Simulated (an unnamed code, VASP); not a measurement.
## Ti3Sn: VASP beside the unnamed code

Contents of INCAR:

```
PREC = Accurate ; ENCUT = 520
EDIFF = 1E-6 ; ISMEAR = -1
SIGMA = 0.05 ; LREAL = F
LASPH = T ; NELM = 100
ALGO = Normal ; ISIF = 2
LWAVE = F ; LCHARG = F
GGA = CA ; NBANDS = 33
```

Contents of KPOINTS:

```
Automatic mesh
0
Gamma
  4 4 4
```

The input POSCAR:

```
Ti3Sn
1.0
    4.1569290000      0.0000000000      0.0000000000
    0.0000000000      4.1569290000      0.0000000000
    0.0000000000      0.0000000000      4.1569290000
Ti Sn
3 1
Direct
    0.4950808357      0.5026549820      0.0118979263
    0.4969167037     -0.0121132327      0.5147293989
    0.0040669169      0.5070749533      0.5123459942
   -0.0047146607     -0.0084030403      0.0178119003
```

Input for the unnamed code:

```yaml
crystal:
  lattice:
    - [4.156929, 0.0, 0.0]
    - [0.0, 4.156929, 0.0]
    - [0.0, 0.0, 4.156929]
  atoms:
    - { symbol: Ti, position: [0.4950808356911626, 0.5026549820056435, 0.011897926337863532] }
    - { symbol: Ti, position: [0.49691670366745344, -0.012113232743154529, 0.5147293988536878] }
    - { symbol: Ti, position: [0.004066916881165044, 0.5070749532742143, 0.512345994215922] }
    - { symbol: Sn, position: [-0.0047146606854931465, -0.008403040270986727, 0.017811900289986686] }
kpoints:
  mp_grid:
    grid: [4, 4, 4]
hamiltonian:
  xc: lda
scf:
  mixing:
    algorithm: broyden
    preconditioner: kerker_dos
  occupations:
    method: fermi_dirac
    width: 0.05
output:
  forces: true
```

Alike in both runs: task single point; functional LDA; k mesh 4 × 4 × 4; occupations fermi-dirac, width 0.05 eV; no spin polarisation.

|  | VASP | unnamed code |
| --- | --- | --- |
| version | VASP 6.6.1 | unnamed code |
| potentials or method | VASP PAW LDA potentials, release 64 (Ti_sv, Sn_d) | plane waves, PAW |
| plane-wave cutoff (eV) | 520 | 420 |
| valence electrons in the cell | 50 | 50 |

```csv
,VASP,unnamed code,unnamed code less VASP
rms of the force components (eV/Å),0.181,0.180,-0.0012
```

LDA's correlation is that of Perdew and Zunger in VASP and of Perdew and Wang (1992) in the unnamed code. Atom by atom the forces differ by 0.001 eV/Å (rms over components).

The k mesh is coarse, so the values compare programs but aren't converged.
